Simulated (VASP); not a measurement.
# Sc3B2N (Imm2) in VASP: single point with PBE

Aim: the single point of Sc3B2N with PBE.

Everything below comes from runs of VASP 6.6.1. Logs are shortened: lines on timing, memory, paths and dates and some standing lists are left out, and cuts for length are marked.

**1. The cell of the first run**

Symmetry: Imm2, No. 44, orthorhombic system. Conventional cell: a = 5.110 Å, b = 6.101 Å, c = 5.927 Å, α = 90.00°, β = 90.00°, γ = 90.00°. Within 2.6 Å of Sc (site symmetry m) lie 1 N at 1.95 Å and 4 B at 2.53 to 2.56 Å. Within 3.2 Å of Sc (site symmetry mm2) lie 2 B at 2.43 Å and 2 N at 2.86 Å and 6 Sc at 3.00 to 3.20 Å. B (site symmetry m) has 1 B at 1.61 Å within 2.1 Å. Within 2.6 Å of N (site symmetry mm2) lie 2 Sc at 1.95 Å.

The cell was generated, and may not be a known phase.

**2. Single point, PBE**

The input, INCAR:

```
SYSTEM = Sc3B2N
ALGO = Normal
EDIFF = 1E-6
ENCUT = 600
GGA = PE
GGA_COMPAT = .FALSE.
ISIF = 2
ISMEAR = 0
LASPH = .TRUE.
LCHARG = .FALSE.
LREAL = .FALSE.
LWAVE = .FALSE.
NBANDS = 31
NELM = 120
PREC = Accurate
SIGMA = 0.15
```

The input, KPOINTS:

```
k-points
0
G
  4 4 4
  0 0 0
```

The input, POSCAR:

```
Sc3B2N
1.0
   -3.0506969383      2.5551061941      2.9635549802
    3.0506969383     -2.5551061941      2.9635549802
    3.0506969383      2.5551061941     -2.9635549802
Sc B N
3 2 1
Direct
    0.6987908385      0.4421267162      0.7433358777
    0.6987908385      0.9554549607      0.2566641223
    0.1763523680      0.6763523680      0.5000000000
    0.5486107060      0.3912254702      0.1573852359
    0.2338402343      0.3912254702      0.8426147641
   -0.1063849552     -0.1063849552      0.0000000000
```

Potentials or basis: VASP PAW PBE potentials, release 64 (Sc_sv, B, N).

Started as:

```
$ cat potpaw_PBE.64/Sc_sv/POTCAR potpaw_PBE.64/B/POTCAR potpaw_PBE.64/N/POTCAR > POTCAR
$ mpirun -np 1 vasp_std > vasp.out
```

OUTCAR:

```text
SYSTEM = Sc3B2N
   EDIFF = 1E-6
   ENCUT = 600
   GGA = PE
   ISIF = 2
   ISMEAR = 0
   LASPH = .TRUE.
   LREAL = .FALSE.
   NELM = 120
   PREC = Accurate

 ion  position               nearest neighbor table
   1  0.699  0.442  0.743-   6 1.95   5 2.53   4 2.53   4 2.56   5 2.56   2 2.97   3 3.00   3 3.00
                             2 3.13   3 3.20
   2  0.699  0.955  0.257-   6 1.95   4 2.53   5 2.53   5 2.56   4 2.56   1 2.97   3 3.00   3 3.00
                             1 3.13   3 3.20
   3  0.176  0.676  0.500-   5 2.43   4 2.43   2 3.00   1 3.00   1 3.00   2 3.00   1 3.20   2 3.20

   4  0.549  0.391  0.157-   5 1.61   3 2.43   2 2.53   1 2.53   1 2.56   2 2.56
   5  0.234  0.391  0.843-   4 1.61   3 2.43   2 2.53   1 2.53   1 2.56   2 2.56
   6  0.894  0.894  0.000-   2 1.95   1 1.95

  LATTYP: Found a body centered orthorhombic cell.
 ALAT       =     5.1102123882
 B/A-ratio  =     1.1598558945
 C/A-ratio  =     1.1939609185

  Lattice vectors:

 A1 = (  -3.0506969383,  -2.5551061941,  -2.9635549802)
 A2 = (  -3.0506969383,   2.5551061941,   2.9635549802)
 A3 = (   3.0506969383,   2.5551061941,  -2.9635549802)

Analysis of symmetry for initial positions (statically):
=====================================================================
 Subroutine PRICEL returns:
 Original cell was already a primitive cell.

 Routine SETGRP: Setting up the symmetry group for a
 body centered orthorhombic supercell.

 Subroutine GETGRP returns: Found  4 space group operations
 (whereof  4 operations were pure point group operations)
 out of a pool of  8 trial point group operations.

The static configuration has the point symmetry C_2v.

Analysis of symmetry for dynamics (positions and initial velocities):
=====================================================================
 Subroutine PRICEL returns:
 Original cell was already a primitive cell.

 Routine SETGRP: Setting up the symmetry group for a
 body centered orthorhombic supercell.

 Subroutine GETGRP returns: Found  4 space group operations
 (whereof  4 operations were pure point group operations)
 out of a pool of  8 trial point group operations.

The dynamic configuration has the point symmetry C_2v.

 Subroutine INISYM returns: Found  4 space group operations
 (whereof  4 operations are pure point group operations),
 and found     1 'primitive' translations

----------------------------------------------------------------------------------------

                                     Primitive cell

  volume of cell :      92.4019

  direct lattice vectors                    reciprocal lattice vectors
    -3.050696938  2.555106194  2.963554980     0.000000000  0.195686583  0.168716290
     3.050696938 -2.555106194  2.963554980     0.163896975  0.000000000  0.168716290
     3.050696938  2.555106194 -2.963554980     0.163896975  0.195686583  0.000000000

  length of vectors
     4.961650692  4.961650692  4.961650692     0.258376518  0.235217782  0.255255670

  position of ions in fractional coordinates (direct lattice)
     0.698790839  0.442126716  0.743335878
     0.698790839  0.955454961  0.256664122
     0.176352368  0.676352368  0.500000000
     0.548610706  0.391225470  0.157385236
     0.233840234  0.391225470  0.842614764
     0.893615045  0.893615045  0.000000000

  ion indices of the primitive-cell ions
   primitive index   ion index
                 1           1
                 2           2
                 3           3
                 4           4
                 5           5
                 6           6

----------------------------------------------------------------------------------------

 KPOINTS: k-points

Automatic generation of k-mesh.
 Grid dimensions read from file:
 generate k-points for:    4    4    4

 Generating k-lattice:

  Cartesian coordinates                     Fractional coordinates (reciprocal lattice)
     0.000000000  0.048921646  0.042179072     0.250000000  0.000000000  0.000000000
     0.040974244  0.000000000  0.042179072     0.000000000  0.250000000  0.000000000
     0.040974244  0.048921646  0.000000000     0.000000000  0.000000000  0.250000000

  Length of vectors
     0.064594130  0.058804445  0.063813918

  Shift w.r.t. Gamma in fractional coordinates (k-lattice)
     0.000000000  0.000000000  0.000000000

 Subroutine IBZKPT returns following result:
 ===========================================

 Found     18 irreducible k-points:

 Following reciprocal coordinates:
            Coordinates               Weight
  0.000000  0.000000  0.000000      1.000000
  0.250000  0.000000  0.000000      4.000000
  0.500000  0.000000  0.000000      2.000000
  0.000000  0.250000  0.000000      4.000000
  0.250000  0.250000  0.000000      8.000000
  0.500000  0.250000 -0.000000      8.000000
[... 10 lines left out ...]
 -0.250000 -0.250000  0.250000      2.000000
  0.500000  0.500000  0.500000      1.000000
   k-points           NKPTS =     18   k-points in BZ     NKDIM =     18   number of bands    NBANDS=     31
   number of dos      NEDOS =    301   number of ions     NIONS =      6
   total plane-waves  NPLWV =  64000
   dimension x,y,z NGX =    40 NGY =   40 NGZ =   40
   dimension x,y,z NGXF=    80 NGYF=   80 NGZF=   80
   ions per type =               3   2   1
   NGX,Y,Z   is equivalent  to a cutoff of  13.40, 13.40, 13.40 a.u.
   NGXF,Y,Z  is equivalent  to a cutoff of  26.80, 26.80, 26.80 a.u.
 SYSTEM =  Sc3B2N
   PREC   = accura    normal or accurate (medium, high low for compatibility)
   ISTART =      0    job   : 0-new  1-cont  2-samecut
   ICHARG =      2    charge: 1-file 2-atom 10-const
   ISPIN  =      1    spin polarized calculation?
   LNONCOLLINEAR =      F non collinear calculations
   LSORBIT =      F    spin-orbit coupling
   LASPH  =      T    aspherical Exc in radial PAW
   ENCUT  =  600.0 eV  44.10 Ry    6.64 a.u.   9.91  9.91  9.91*2*pi/ulx,y,z
   NELM   =    120;   NELMIN=  2; NELMDL= -5     # of ELM steps
   EDIFF  = 0.1E-05   stopping-criterion for ELM
   LREAL  =      F    real-space projection
   EDIFFG = 0.1E-04   stopping-criterion for IOM
   NSW    =      0    number of steps for IOM
   IBRION =     -1    ionic relax: 0-MD 1-quasi-New 2-CG
   NFREE  =      0    steps in history (QN), initial steepest desc. (CG)
   ISIF   =      2    stress and relaxation
   ISYM   =      2    0-nonsym 1-usesym 2-fastsym
   POTIM  = 0.5000    time-step for ionic-motion
   TEBEG  =    0.0;   TEEND  =   0.0 temperature during run
   PSTRESS=    0.0 pullay stress
   NELECT =      44.0000    total number of electrons
   NUPDOWN=      -1.0000    fix difference up-down
   EMIN   =  10.00;   EMAX   =-10.00  energy-range for DOS
   EFERMI =   0.00;   METHOD = LEGACY
   ISMEAR =     0;   SIGMA  =   0.15  broadening in eV -4-tet -1-fermi 0-gaus
   EFERMI_NEDOS =   21; number of points for ismear=-14 and -15
   IALGO  =     38    algorithm
   IMIX   =      4    mixing-type and parameters
     AMIX     =   0.40;   BMIX     =  1.00
     AMIX_MAG =   1.60;   BMIX_MAG =  1.00
  volume/ion in A,a.u.               =      15.40       103.93
  Fermi-wavevector in a.u.,A,eV,Ry     =   1.278396  2.415818 22.235950  1.634296
  Thomas-Fermi vector in A             =   2.410941
   LORBIT       =      0    0 simple, 1 ext, 2 COOP (PROOUT), +10 PAW based schemes
   GGA     = PE    functional components
   LHFCALC =     F    Hartree Fock is set to
   AEXX    =    0.0000 exact exchange contribution
   IVDW    =     0    specifies the selected vdW correction
   LEPSILON=     F    determine dielectric tensor
   LRPA    =     F    only Hartree local field effects (RPA)
 non-spin polarized calculation
 Gauss-broadening in eV      SIGMA  =   0.15
  energy-cutoff  :      600.00
  volume of cell :       92.40
 maximum number of plane-waves:      3102
   NGX = 19   NGY = 19   NGZ = 19

 number of electron      44.0000001 magnetization

 Free energy of the ion-electron system (eV)
  ---------------------------------------------------
  ext. energy  EPLUGINS =         0.00000000
  ---------------------------------------------------
  free energy    TOTEN  =       -40.47288846 eV

  energy without entropy =      -40.43427419  energy(sigma->0) =      -40.45358133

 E-fermi :   4.2666     XC(G=0): -10.3660

 val. band max:        4.1930495664   @ k =   0.5000   0.5000   0.5000
 cond. band min:       4.2947298520   @ k =   0.5000   0.2500  -0.0000
 fundamental gap:      0.1016802856
 Fermi energy:         4.2665508486

 k-point     1 :       0.0000    0.0000    0.0000
  band No.  band energies     occupation
      1     -45.5418      2.00000
      2     -44.6056      2.00000
      3     -44.5504      2.00000
      4     -24.3015      2.00000
      5     -24.2264      2.00000
      6     -24.1449      2.00000
[... 23 lines left out ...]
     30       7.4280      0.00000
     31       7.4532      0.00000

 k-point     2 :       0.2500    0.0000    0.0000
  band No.  band energies     occupation
      1     -45.5404      2.00000
      2     -44.6061      2.00000
      3     -44.5514      2.00000
      4     -24.3130      2.00000
      5     -24.2285      2.00000
      6     -24.1454      2.00000
[... 23 lines left out ...]
     30       7.4190      0.00000
     31       7.5172      0.00000

 k-point     3 :       0.5000    0.0000    0.0000
  band No.  band energies     occupation
      1     -45.5390      2.00000
      2     -44.6066      2.00000
      3     -44.5523      2.00000
      4     -24.3243      2.00000
      5     -24.2316      2.00000
      6     -24.1444      2.00000
[... 23 lines left out ...]
     30       7.3891      0.00000
     31       7.4041      0.00000

 k-point     4 :       0.0000    0.2500    0.0000
  band No.  band energies     occupation
      1     -45.5411      2.00000
      2     -44.5983      2.00000
      3     -44.5584      2.00000
      4     -24.3030      2.00000
      5     -24.2284      2.00000
      6     -24.1491      2.00000
[... 23 lines left out ...]
     30       7.2964      0.00000
     31       7.5652      0.00000

 k-point     5 :       0.2500    0.2500    0.0000
  band No.  band energies     occupation
      1     -45.5397      2.00000
      2     -44.5983      2.00000
      3     -44.5599      2.00000
      4     -24.3146      2.00000
      5     -24.2302      2.00000
      6     -24.1462      2.00000
[... 23 lines left out ...]
     30       7.3574      0.00000
     31       7.5269      0.00000
[... 338 lines left out ...]
     30       7.3524      0.00000
     31       7.4400      0.00000

 k-point    16 :       0.5000   -0.2500    0.2500
  band No.  band energies     occupation
      1     -45.5393      2.00000
      2     -44.6052      2.00000
      3     -44.5534      2.00000
      4     -24.3122      2.00000
      5     -24.2394      2.00000
      6     -24.1565      2.00000
[... 23 lines left out ...]
     30       7.1685      0.00000
     31       7.4833      0.00000

 k-point    17 :      -0.2500   -0.2500    0.2500
  band No.  band energies     occupation
      1     -45.5405      2.00000
      2     -44.6048      2.00000
      3     -44.5524      2.00000
      4     -24.3035      2.00000
      5     -24.2316      2.00000
      6     -24.1556      2.00000
[... 23 lines left out ...]
     30       7.2637      0.00000
     31       7.4031      0.00000

 k-point    18 :       0.5000    0.5000    0.5000
  band No.  band energies     occupation
      1     -45.5395      2.00000
      2     -44.6037      2.00000
      3     -44.5544      2.00000
      4     -24.3001      2.00000
      5     -24.2484      2.00000
      6     -24.1669      2.00000
[... 23 lines left out ...]
     30       7.1570      0.00000
     31       7.5595      0.00000

------------------------ aborting loop because EDIFF is reached ----------------------------------------

  FORCE on cell =-STRESS in cart. coord.  units (eV):
  Direction    XX          YY          ZZ          XY          YZ          ZX
  --------------------------------------------------------------------------------------
  -------------------------------------------------------------------------------------
  Total        0.5063549      0.1267605      0.1409411      0.0000000      0.0000000      0.0000000
  in kB        8.7798003      2.1979289      2.4438085      0.0000000      0.0000000      0.0000000
  external PRESSURE =       4.4738459 kB  Pullay stress =       0.0000000 kB

 VOLUME and BASIS-vectors are now :
 -----------------------------------------------------------------------------
  energy-cutoff  :      600.00
  volume of cell :       92.40
      direct lattice vectors                 reciprocal lattice vectors
    -3.050696938  2.555106194  2.963554980     0.000000000  0.195686583  0.168716290
     3.050696938 -2.555106194  2.963554980     0.163896975  0.000000000  0.168716290
     3.050696938  2.555106194 -2.963554980     0.163896975  0.195686583  0.000000000

 POSITION                                       TOTAL-FORCE (eV/Angst)
 -----------------------------------------------------------------------------------
      1.48469      2.55511      1.17826        -0.129928      0.000000     -0.078422
      1.56601      0.00000      4.14181         0.129928     -0.000000     -0.078422
      3.05070     -0.00000      1.04526        -0.000000      0.000000     -0.003470
      0.00000      0.80427      2.31884         0.000000      0.035091      0.003787
      3.05070      1.75083     -0.64472        -0.000000     -0.035091      0.003787
      0.00000      0.00000      5.29655         0.000000     -0.000000      0.152741
 -----------------------------------------------------------------------------------
    total drift:                                0.000000     -0.000001     -0.001075

  FREE ENERGIE OF THE ION-ELECTRON SYSTEM (eV)
  ---------------------------------------------------
  free  energy   TOTEN  =       -40.4728884628 eV

  energy  without entropy=      -40.4342741929  energy(sigma->0) =      -40.45358133
```

Wall time 49 s (1 thread of Intel Xeon 8481C, shared host); peak memory 0.27 GiB.

Results:

| Property | Result |
| --- | --- |
| Free energy | -40.4729 eV |
| Pressure | 0.4 GPa |
| Largest force | 0.153 eV/Å |
| Band gap on the k mesh | zero (bands 22 and 23 overlap by 0.21 eV) |

Forces in eV/Å, atoms in the order of the input:
```
Sc  -0.130  0.000 -0.078
Sc   0.130  0.000 -0.078
Sc   0.000  0.000 -0.003
B    0.000  0.035  0.004
B    0.000 -0.035  0.004
N    0.000  0.000  0.153
```

Stress tensor (GPa, compression positive):
```
0.88 0.00 0.00
0.00 0.22 0.00
0.00 0.00 0.24
```

Caveat: the k points lie up to 0.40 Å⁻¹ apart.

The gap in the log of VASP goes by the Fermi energy; the results here count the filled bands.